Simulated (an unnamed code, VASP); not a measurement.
## One calculation of CoSi2, two programs

File POSCAR:

```
CoSi2
1.0
    0.0000000000      5.3560000000      5.3560000000
    2.6780000000      0.0000000000      2.6780000000
    2.6780000000      2.6780000000      0.0000000000
Co Si
2 4
Direct
    0.0000000000      0.0000000000      0.0000000000
    0.5000000000      0.0000000000      0.0000000000
    0.1250000000      0.2500000000      0.2500000000
    0.3750000000      0.7500000000      0.7500000000
    0.6250000000      0.2500000000      0.2500000000
    0.8750000000      0.7500000000      0.7500000000
```

The input INCAR.step1:

```
SYSTEM = CoSi2
PREC = Accurate
ENCUT = 660
ISMEAR = -1
SIGMA = 0.05
LREAL = .False.
LASPH = .True.
NELM = 120
NBANDS = 26
GGA = PE
ALGO = Normal
EDIFF = 1E-5
LWAVE = .True.
LCHARG = .False.
GGA_COMPAT = .False.
```

File INCAR.step2:

```
SYSTEM = CoSi2
PREC = Accurate
ENCUT = 660
EDIFF = 1E-6
ISMEAR = -1
SIGMA = 0.05
LREAL = .False.
LASPH = .True.
NELM = 120
ALGO = Normal
ISIF = 2
LWAVE = .False.
LCHARG = .False.
METAGGA = R2SCAN
LMIXTAU = .True.
NBANDS = 26
ISTART = 1
GGA_COMPAT = .False.
```

The input KPOINTS:

```
regular mesh
0
Gamma
  4 8 8
  0 0 0
```

Input for the unnamed code:

```yaml
crystal:
  lattice:
    - [0.0, 5.356, 5.356]
    - [2.678, 0.0, 2.678]
    - [2.678, 2.678, 0.0]
  atoms:
    - { symbol: Co, position: [0.0, 0.0, 0.0] }
    - { symbol: Si, position: [0.125, 0.25, 0.25] }
    - { symbol: Si, position: [0.375, 0.75, 0.75] }
    - { symbol: Co, position: [0.5, 0.0, 0.0] }
    - { symbol: Si, position: [0.625, 0.25, 0.25] }
    - { symbol: Si, position: [0.875, 0.75, 0.75] }
  symmetry: { tolerance: 0.0003 }
hamiltonian:
  xc: r2scan
  pseudopotentials: { kind: paw, paw: { folder: soft_1 } }
basis:
  ecutwfc: 500
magnetization:
  spin_polarized: false
scf:
  occupations: { method: fermi_dirac, width: 0.05 }
kpoints:
  mp_grid: { grid: [4, 8, 8], shift: [0, 0, 0] }
output:
  forces: true
  stress: true
  eigenvalues: true
```

Alike in both runs: task single point; functional r2SCAN; k mesh 4 × 8 × 8; occupations fermi-dirac, width 0.05 eV; no spin polarisation.

|  | VASP | unnamed code |
| --- | --- | --- |
| version | VASP 6.6.1 | unnamed code |
| potentials or method | VASP PAW PBE potentials, release 64 (Co, Si) | PAW plane waves |
| plane-wave cutoff (eV) | 660 | 500 |
| valence electrons in the cell | 34 | 50 |

|  | VASP | unnamed code | unnamed code less VASP |
| --- | --- | --- | --- |
| pressure (GPa) | -4.5 | -4.4 | +0.12 |

VASP's potentials were made for PBE, not for r2SCAN. The functional is the same, so the differences come from potentials, cutoffs and numerics. VASP's potentials hold 34 valence electrons a cell and the unnamed code's 50, so a difference there can come from the potentials and not from the codes.

How long it took:

- unnamed code: 7.9 s of wall time on 2 threads of an Arm Neoverse V1, started by `dft run input.yaml --threads 2 --pin off --max-ram 5632MiB --backend cpu --events-out ev --progress --plain --runs-dir out`.

Each time is that of a single run on a host shared with other jobs, which can slow it. A run may also have computed things that aren't shown. The unnamed code was a development build.
